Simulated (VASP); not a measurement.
# ZrO2 (Fm-3m) in VASP: notebook

Runs on ZrO2. Level: PBE. Tasks: single point, relaxation of cell and atoms.

Program: VASP 6.6.1. These are calculated values, not measurements. Logs are shortened: lines on timing, memory, paths and dates and some standing lists are left out, and cuts for length are marked.

## Step 1: The cell of the first run

The structure is cubic, space group Fm-3m (No. 225). Conventional cell: a = 5.150 Å, b = 5.150 Å, c = 5.150 Å, α = 90.00°, β = 90.00°, γ = 90.00°. Within 2.9 Å of Zr (site symmetry m-3m) lie 8 O at 2.23 Å. O (site symmetry -43m) has 4 Zr at 2.23 Å and 6 O at 2.57 Å within 2.9 Å.

## Step 2: Single point, PBE (11.38 Å³/atom)

The input, INCAR:

```
PREC     = Accurate       # precision mode
ENCUT    = 600            # plane-wave cutoff, eV
EDIFF    = 1E-6           # SCF threshold, eV
ISMEAR   = 0              # smearing method
SIGMA    = 0.01           # smearing width, eV
LREAL    = False          # projectors in reciprocal space
LASPH    = True           # aspherical terms in the spheres
NELM     = 120            # most SCF steps
ALGO     = Normal         # electronic algorithm
ISIF     = 2              # what is computed and relaxed
LWAVE    = False          # write WAVECAR
LCHARG   = False          # write CHGCAR
GGA      = PE             # functional
NBANDS   = 19             # bands
GGA_COMPAT= False
```

The input, KPOINTS:

```
regular mesh
0
Gamma
  8 8 8
```

The input, POSCAR:

```
ZrO2
1.0
    0.0000000000      2.5748384134      2.5748384134
    2.5748384134      0.0000000000      2.5748384134
    2.5748384134      2.5748384134      0.0000000000
Zr O
1 2
Direct
    0.0000000000      0.0000000000      0.0000000000
    0.2500000000      0.2500000000      0.2500000000
    0.7500000000      0.7500000000      0.7500000000
```

Potentials or basis: VASP PAW PBE potentials, release 64 (Zr_sv, O).

On the command line:

```
> cat potpaw_PBE.64/Zr_sv/POTCAR potpaw_PBE.64/O/POTCAR > POTCAR
> mpirun -np 1 vasp_std > vasp.out
```

OUTCAR:

```text
PREC = Accurate
   ENCUT = 600
   EDIFF = 1E-6
   ISMEAR = 0
   LREAL = False
   LASPH = True
   NELM = 120
   ISIF = 2
   GGA = PE

 ion  position               nearest neighbor table
   1  0.000  0.000  0.000-   3 2.23   3 2.23   3 2.23   2 2.23   3 2.23   2 2.23   2 2.23   2 2.23

   2  0.250  0.250  0.250-   1 2.23   1 2.23   1 2.23   1 2.23
   3  0.750  0.750  0.750-   1 2.23   1 2.23   1 2.23   1 2.23

  LATTYP: Found a face centered cubic cell.
 ALAT       =     5.1496768268

  Lattice vectors:

 A1 = (   0.0000000000,   2.5748384134,   2.5748384134)
 A2 = (   2.5748384134,   0.0000000000,   2.5748384134)
 A3 = (   2.5748384134,   2.5748384134,   0.0000000000)

Analysis of symmetry for initial positions (statically):
=====================================================================
 Subroutine PRICEL returns:
 Original cell was already a primitive cell.

 Routine SETGRP: Setting up the symmetry group for a
 face centered cubic supercell.

 Subroutine GETGRP returns: Found 48 space group operations
 (whereof 48 operations were pure point group operations)
 out of a pool of 48 trial point group operations.

The static configuration has the point symmetry O_h .

Analysis of symmetry for dynamics (positions and initial velocities):
=====================================================================
 Subroutine PRICEL returns:
 Original cell was already a primitive cell.

 Routine SETGRP: Setting up the symmetry group for a
 face centered cubic supercell.

 Subroutine GETGRP returns: Found 48 space group operations
 (whereof 48 operations were pure point group operations)
 out of a pool of 48 trial point group operations.

The dynamic configuration has the point symmetry O_h .

 Subroutine INISYM returns: Found 48 space group operations
 (whereof 48 operations are pure point group operations),
 and found     1 'primitive' translations

----------------------------------------------------------------------------------------

                                     Primitive cell

  volume of cell :      34.1413

  direct lattice vectors                    reciprocal lattice vectors
     0.000000000  2.574838413  2.574838413    -0.194186943  0.194186943  0.194186943
     2.574838413  0.000000000  2.574838413     0.194186943 -0.194186943  0.194186943
     2.574838413  2.574838413  0.000000000     0.194186943  0.194186943 -0.194186943

  length of vectors
     3.641371405  3.641371405  3.641371405     0.336341651  0.336341651  0.336341651

  position of ions in fractional coordinates (direct lattice)
     0.000000000  0.000000000  0.000000000
     0.250000000  0.250000000  0.250000000
     0.750000000  0.750000000  0.750000000

  ion indices of the primitive-cell ions
   primitive index   ion index
                 1           1
                 2           2
                 3           3

----------------------------------------------------------------------------------------

 KPOINTS: regular mesh

Automatic generation of k-mesh.
 Grid dimensions read from file:
 generate k-points for:    8    8    8

 Generating k-lattice:

  Cartesian coordinates                     Fractional coordinates (reciprocal lattice)
    -0.024273368  0.024273368  0.024273368     0.125000000  0.000000000  0.000000000
     0.024273368 -0.024273368  0.024273368     0.000000000  0.125000000  0.000000000
     0.024273368  0.024273368 -0.024273368     0.000000000  0.000000000  0.125000000

  Length of vectors
     0.042042706  0.042042706  0.042042706

  Shift w.r.t. Gamma in fractional coordinates (k-lattice)
     0.000000000  0.000000000  0.000000000

 Subroutine IBZKPT returns following result:
 ===========================================

 Found     29 irreducible k-points:

 Following reciprocal coordinates:
            Coordinates               Weight
  0.000000  0.000000  0.000000      1.000000
  0.125000  0.000000  0.000000      8.000000
  0.250000  0.000000  0.000000      8.000000
  0.375000  0.000000  0.000000      8.000000
  0.500000  0.000000  0.000000      4.000000
  0.125000  0.125000  0.000000      6.000000
[... 16 lines left out ...]
  0.500000  0.250000  0.125000     48.000000
 -0.375000  0.250000  0.125000     24.000000
 [... further k-points ...]
   k-points           NKPTS =     29   k-points in BZ     NKDIM =     29   number of bands    NBANDS=     19
   number of dos      NEDOS =    301   number of ions     NIONS =      3
   total plane-waves  NPLWV =  27000
   dimension x,y,z NGX =    30 NGY =   30 NGZ =   30
   dimension x,y,z NGXF=    60 NGYF=   60 NGZF=   60
   ions per type =               1   2
   NGX,Y,Z   is equivalent  to a cutoff of  13.70, 13.70, 13.70 a.u.
   NGXF,Y,Z  is equivalent  to a cutoff of  27.39, 27.39, 27.39 a.u.
 SYSTEM =  unknown system
   PREC   = accura    normal or accurate (medium, high low for compatibility)
   ISTART =      0    job   : 0-new  1-cont  2-samecut
   ICHARG =      2    charge: 1-file 2-atom 10-const
   ISPIN  =      1    spin polarized calculation?
   LNONCOLLINEAR =      F non collinear calculations
   LSORBIT =      F    spin-orbit coupling
   LASPH  =      T    aspherical Exc in radial PAW
   ENCUT  =  600.0 eV  44.10 Ry    6.64 a.u.   7.27  7.27  7.27*2*pi/ulx,y,z
   NELM   =    120;   NELMIN=  2; NELMDL= -5     # of ELM steps
   EDIFF  = 0.1E-05   stopping-criterion for ELM
   LREAL  =      F    real-space projection
   EDIFFG = 0.1E-04   stopping-criterion for IOM
   NSW    =      0    number of steps for IOM
   IBRION =     -1    ionic relax: 0-MD 1-quasi-New 2-CG
   NFREE  =      0    steps in history (QN), initial steepest desc. (CG)
   ISIF   =      2    stress and relaxation
   ISYM   =      2    0-nonsym 1-usesym 2-fastsym
   POTIM  = 0.5000    time-step for ionic-motion
   TEBEG  =    0.0;   TEEND  =   0.0 temperature during run
   PSTRESS=    0.0 pullay stress
   NELECT =      24.0000    total number of electrons
   NUPDOWN=      -1.0000    fix difference up-down
   EMIN   =  10.00;   EMAX   =-10.00  energy-range for DOS
   EFERMI =   0.00;   METHOD = LEGACY
   ISMEAR =     0;   SIGMA  =   0.01  broadening in eV -4-tet -1-fermi 0-gaus
   EFERMI_NEDOS =   21; number of points for ismear=-14 and -15
   IALGO  =     38    algorithm
   IMIX   =      4    mixing-type and parameters
     AMIX     =   0.40;   BMIX     =  1.00
[... 20 lines left out ...]

 Free energy of the ion-electron system (eV)
  ---------------------------------------------------
  ext. energy  EPLUGINS =         0.00000000
  ---------------------------------------------------
  free energy    TOTEN  =       -28.56600285 eV

  energy without entropy =      -28.56600285  energy(sigma->0) =      -28.56600285

 E-fermi :   6.8898     XC(G=0): -11.5955

 val. band max:        6.8313859411   @ k =   0.5000   0.5000   0.0000
 cond. band min:      10.0877641620   @ k =   0.0000   0.0000   0.0000
 fundamental gap:      3.2563782209
 Fermi energy:         6.8898009408

 k-point     1 :       0.0000    0.0000    0.0000
  band No.  band energies     occupation
      1     -41.4229      2.00000
      2     -19.2380      2.00000
      3     -19.2380      2.00000
      4     -19.2380      2.00000
      5     -11.1977      2.00000
      6      -8.7690      2.00000
[... 11 lines left out ...]
     18      15.7816      0.00000
     19      20.9371      0.00000

 k-point     2 :       0.1250    0.0000    0.0000
  band No.  band energies     occupation
      1     -41.4173      2.00000
      2     -19.3314      2.00000
      3     -19.2469      2.00000
      4     -19.2469      2.00000
      5     -11.0019      2.00000
      6      -8.9124      2.00000
[... 11 lines left out ...]
     18      15.5707      0.00000
     19      20.5665      0.00000

 k-point     3 :       0.2500    0.0000    0.0000
  band No.  band energies     occupation
      1     -41.4036      2.00000
      2     -19.5440      2.00000
      3     -19.2682      2.00000
      4     -19.2682      2.00000
      5     -10.5703      2.00000
      6      -9.1815      2.00000
[... 11 lines left out ...]
     18      15.5954      0.00000
     19      19.8343      0.00000

 k-point     4 :       0.3750    0.0000    0.0000
  band No.  band energies     occupation
      1     -41.3899      2.00000
      2     -19.7414      2.00000
      3     -19.2894      2.00000
      4     -19.2894      2.00000
      5     -10.2939      2.00000
      6      -9.2470      2.00000
[... 11 lines left out ...]
     18      16.0266      0.00000
     19      19.8225      0.00000

 k-point     5 :       0.5000    0.0000    0.0000
  band No.  band energies     occupation
      1     -41.3843      2.00000
      2     -19.8193      2.00000
      3     -19.2981      2.00000
      4     -19.2981      2.00000
      5     -10.2654      2.00000
      6      -9.1740      2.00000
[... 11 lines left out ...]
     18      15.7605      0.00000
     19      20.3066      0.00000

 k-point     6 :       0.1250    0.1250    0.0000
  band No.  band energies     occupation
      1     -41.4154      2.00000
      2     -19.3417      2.00000
      3     -19.2601      2.00000
      4     -19.2601      2.00000
      5     -10.9318      2.00000
      6      -8.9634      2.00000
[... 11 lines left out ...]
     18      15.4889      0.00000
     19      20.6524      0.00000

 k-point     7 :       0.2500    0.1250    0.0000
  band No.  band energies     occupation
      1     -41.4044      2.00000
      2     -19.4989      2.00000
      3     -19.2850      2.00000
      4     -19.2845      2.00000
      5     -10.5585      2.00000
      6      -9.2039      2.00000
[... 11 lines left out ...]
     18      15.4895      0.00000
     19      20.3486      0.00000

 k-point     8 :       0.3750    0.1250    0.0000
  band No.  band energies     occupation
      1     -41.3908      2.00000
      2     -19.6821      2.00000
      3     -19.3246      2.00000
      4     -19.3056      2.00000
      5     -10.1991      2.00000
      6      -9.3518      2.00000
[... 256 lines left out ...]
 k-point    20 :      -0.3750    0.3750    0.0000
  band No.  band energies     occupation
      1     -41.3725      2.00000
      2     -19.7394      2.00000
      3     -19.5383      2.00000
      4     -19.3584      2.00000
      5      -9.7645      2.00000
      6      -9.4110      2.00000
[... 11 lines left out ...]
     18      18.7637      0.00000
     19      21.2007      0.00000

 k-point    21 :       0.5000    0.5000    0.0000
  band No.  band energies     occupation
      1     -41.3715      2.00000
      2     -19.8658      2.00000
      3     -19.3873      2.00000
      4     -19.3873      2.00000
      5      -9.8935      2.00000
      6      -9.2735      2.00000
[... 11 lines left out ...]
     18      19.8686      0.00000
     19      20.1951      0.00000

 k-point    22 :       0.3750    0.2500    0.1250
  band No.  band energies     occupation
      1     -41.3934      2.00000
      2     -19.6106      2.00000
      3     -19.3618      2.00000
      4     -19.2960      2.00000
      5     -10.1831      2.00000
      6      -9.4120      2.00000
[... 11 lines left out ...]
     18      16.2885      0.00000
     19      20.5540      0.00000

 k-point    23 :       0.5000    0.2500    0.1250
  band No.  band energies     occupation
      1     -41.3824      2.00000
      2     -19.7043      2.00000
      3     -19.4390      2.00000
      4     -19.3202      2.00000
      5      -9.9229      2.00000
      6      -9.4677      2.00000
[... 11 lines left out ...]
     18      17.1539      0.00000
     19      20.6629      0.00000

 k-point    24 :      -0.3750    0.2500    0.1250
  band No.  band energies     occupation
      1     -41.3779      2.00000
      2     -19.7397      2.00000
      3     -19.4712      2.00000
      4     -19.3320      2.00000
      5      -9.9187      2.00000
      6      -9.3760      2.00000
[... 11 lines left out ...]
     18      17.3065      0.00000
     19      20.8760      0.00000

 [... further k-points ...]

------------------------ aborting loop because EDIFF is reached ----------------------------------------

  FORCE on cell =-STRESS in cart. coord.  units (eV):
  Direction    XX          YY          ZZ          XY          YZ          ZX
  --------------------------------------------------------------------------------------
  -------------------------------------------------------------------------------------
  Total       -0.9422825     -0.9422825     -0.9422825      0.0000000     -0.0000000     -0.0000000
  in kB      -44.2192885    -44.2192885    -44.2192885      0.0000000     -0.0000000     -0.0000000
  external PRESSURE =     -44.2192885 kB  Pullay stress =       0.0000000 kB

 VOLUME and BASIS-vectors are now :
 -----------------------------------------------------------------------------
  energy-cutoff  :      600.00
  volume of cell :       34.14
      direct lattice vectors                 reciprocal lattice vectors
     0.000000000  2.574838413  2.574838413    -0.194186943  0.194186943  0.194186943
     2.574838413  0.000000000  2.574838413     0.194186943 -0.194186943  0.194186943
     2.574838413  2.574838413  0.000000000     0.194186943  0.194186943 -0.194186943

 POSITION                                       TOTAL-FORCE (eV/Angst)
 -----------------------------------------------------------------------------------
      0.00000      0.00000      0.00000        -0.000000      0.000000     -0.000000
      1.28742      1.28742      1.28742         0.000000      0.000000      0.000000
      3.86226      3.86226      3.86226        -0.000000     -0.000000     -0.000000
 -----------------------------------------------------------------------------------
    total drift:                                0.000000     -0.000000      0.000000

  FREE ENERGIE OF THE ION-ELECTRON SYSTEM (eV)
  ---------------------------------------------------
  free  energy   TOTEN  =       -28.5660028485 eV

  energy  without entropy=      -28.5660028485  energy(sigma->0) =      -28.56600285
```

Wall time 35 s (1 thread of Intel Xeon 8259CL, shared host); peak memory 0.18 GiB.

Results:

| Quantity | Value |
| --- | --- |
| Free energy | -28.5660 eV |
| Pressure | -4.4 GPa |
| Band gap on the k mesh | 3.26 eV (least direct gap 3.67 eV) |

Levels at points of the mesh, in eV from the valence-band top:
```csv
k point,band 10,band 11,band 12,band 13,band 14,band 15
"(0.00, 0.00, 0.00)",-0.52,-0.52,-0.52,3.26,3.26,6.32
"(0.50, 0.00, 0.00)",-2.44,-1.61,-1.61,3.86,3.86,5.77
"(0.50, 0.50, 0.00)",-1.46,-1.46,0.00,3.67,4.55,5.52
```

Caveat: the cell stands under tension. A k mesh can miss the band edges.

## Step 3: Single point, PBE

This run uses another cell than the first one, of 11.16 Å³/atom.

The input, INCAR:

```
PREC = Accurate ; ENCUT = 600
EDIFF = 1E-6 ; ISMEAR = 0
SIGMA = 0.02 ; LREAL = False
LASPH = True ; NELM = 120
ALGO = Normal ; ISIF = 2
LWAVE = False ; LCHARG = False
GGA = PE ; NBANDS = 19
GGA_COMPAT = False
```

The input, KPOINTS:

```
Automatic mesh
0
Gamma
  8 8 8
```

The input, POSCAR:

```
ZrO2
1.0
    0.0000000000      2.5578981966      2.5578981966
    2.5578981966      0.0000000000      2.5578981966
    2.5578981966      2.5578981966      0.0000000000
Zr O
1 2
Direct
    0.0000000000      0.0000000000      0.0000000000
    0.2500000000      0.2500000000      0.2500000000
    0.7500000000      0.7500000000      0.7500000000
```

Potentials or basis: VASP PAW PBE potentials, release 64 (Zr_sv, O).

On the command line:

```
> cat potpaw_PBE.64/Zr_sv/POTCAR potpaw_PBE.64/O/POTCAR > POTCAR
> mpirun -np 1 vasp_std > vasp.out
```

Wall time 28 s (1 thread of Intel Xeon 8259CL, shared host); peak memory 0.18 GiB.

It converged, with:

```yaml
Free_energy: -28.5733 eV
Pressure: 0.1 GPa
Band_gap_on_the_k_mesh: 3.31 eV (least direct gap 3.74 eV)
```

Levels at points of the mesh, in eV from the valence-band top:
```csv
k point,band 10,band 11,band 12,band 13,band 14,band 15
"(0.00, 0.00, 0.00)",-0.53,-0.53,-0.53,3.31,3.31,6.47
"(0.50, 0.00, 0.00)",-2.46,-1.63,-1.63,3.94,3.94,5.95
"(0.50, 0.50, 0.00)",-1.49,-1.49,0.00,3.74,4.66,5.70
```

A k mesh can miss the band edges.

## Step 4: Relaxation of cell and atoms, PBE, target pressure 22 GPa, at which the enthalpy is minimised

This run uses another cell than the first one, of 10.69 Å³/atom.

The input, INCAR:

```
SYSTEM = ZrO2
  ALGO = Normal
  EDIFF = 1E-7
  EDIFFG = -0.001
  ENCUT = 600
  GGA = PE
  GGA_COMPAT = .False.
  IBRION = 2
  ISIF = 3
  ISMEAR = 0
  LASPH = .True.
  LCHARG = .False.
  LREAL = .False.
  LWAVE = .False.
  NELM = 120
  NELMIN = 4
  NSW = 80
  PREC = Accurate
  PSTRESS = 220.0
  SIGMA = 0.01
```

The input, KPOINTS:

```
k-points
0
Gamma
  8 8 8
  0 0 0
```

The input, POSCAR:

```
ZrO2
1.0
    0.0000000000      2.5219187124      2.5219187124
    2.5219187124      0.0000000000      2.5219187124
    2.5219187124      2.5219187124      0.0000000000
Zr O
1 2
Direct
    0.0000000000      0.0000000000      0.0000000000
    0.2500000000      0.2500000000      0.2500000000
    0.7500000000      0.7500000000      0.7500000000
```

On the command line:

```
> cat potpaw_PBE.64/Zr_sv/POTCAR potpaw_PBE.64/O/POTCAR > POTCAR
> mpirun -np 1 vasp_std > vasp.out
```

It took 96 s on 1 thread of Intel Xeon 8259CL, shared host; peak memory 0.17 GiB.

Results (log left out):

```yaml
Free_energy: -28.4063 eV
Relaxed_volume: 10.32 Å³/atom
Relaxed_cell: a = 3.524 Å, b = 3.524 Å, c = 3.524 Å, α = 60.00°, β = 60.00°, γ = 60.00°
Space_group_after_relaxing_to_0.1_Å: Fm-3m (No. 225)
Energy_change_on_relaxing_the_run_minimises_the_enthalpy: +38.6 meV/atom
Ionic_steps: 7
Pressure_after_relaxing: 22.0 GPa
Band_gap_on_the_k_mesh: 3.53 eV (least direct gap 4.03 eV)
```

Step by step:
| step | energy change (eV) | largest force (eV/Å) | pressure (GPa) | volume (Å³) |
| --- | --- | --- | --- | --- |
| 1 | 0.0000 | 0.0000 | 11.11 | 32.08 |
| 2 | 0.5741 | 0.0000 | 48.60 | 28.82 |
| 3 | 0.1124 | 0.0000 | 21.73 | 30.97 |
| 4 | 0.1156 | 0.0000 | 21.98 | 30.95 |
| 5 | 0.1187 | 0.0000 | 22.21 | 30.93 |
| 6 | 0.1114 | 0.0000 | 21.66 | 30.98 |
| 7 | 0.1159 | 0.0000 | 22.00 | 30.95 |

Final structure:
```xyz
3
Lattice="0.0000 2.4919 2.4919 2.4919 0.0000 2.4919 2.4919 2.4919 0.0000" Properties=species:S:1:pos:R:3 pbc="T T T"
Zr    0.0000    0.0000    0.0000
O     1.2459    1.2459    1.2459
O     3.7378    3.7378    3.7378
```

Levels at points of the mesh, in eV from the valence-band top:
```tsv
k point	band 8	band 9	band 10	band 11	band 12	band 13	band 14	band 15	band 16
(0.00, 0.00, 0.00)	-5.61	-5.61	-0.55	-0.55	-0.55	3.53	3.53	7.06	10.16
(0.50, 0.00, 0.00)	-4.53	-2.64	-2.53	-1.69	-1.69	4.25	4.25	6.68	9.15
(0.50, 0.50, 0.00)	-3.24	-3.24	-1.60	-1.60	0.00	4.03	5.08	6.42	7.84
```

Caveat: the cell is relaxed towards a set pressure, so the run minimises the enthalpy, not the energy. A k mesh can miss the band edges.

## Step 5: Overview

| task | cell | smearing | gap on the mesh (eV) | pressure (GPa) |
| --- | --- | --- | --- | --- |
| single point | a = 3.641 Å, angles 60.0°, 3 atoms | gaussian 0.01 eV | 3.26 | -4.4 |
| single point | a = 3.617 Å, angles 60.0°, 3 atoms | gaussian 0.02 eV | 3.31 | 0.1 |
| relaxation of cell and atoms | relaxed to 22 GPa from a = 3.567 Å, angles 60.0°, 3 atoms | gaussian 0.01 eV | 3.53 | 22.0 |

Alike in all rows: level PBE; potentials or basis VASP PAW PBE potentials, release 64 (Zr_sv, O); no spin polarisation; k mesh 8 × 8 × 8; cutoff (eV) 600.

Caveats: the cell stands under tension (at least some runs); the cell is relaxed towards a set pressure, so the run minimises the enthalpy, not the energy (at least some runs).

Total energies depend on the potentials used, so only differences within one code and one set of settings carry meaning.
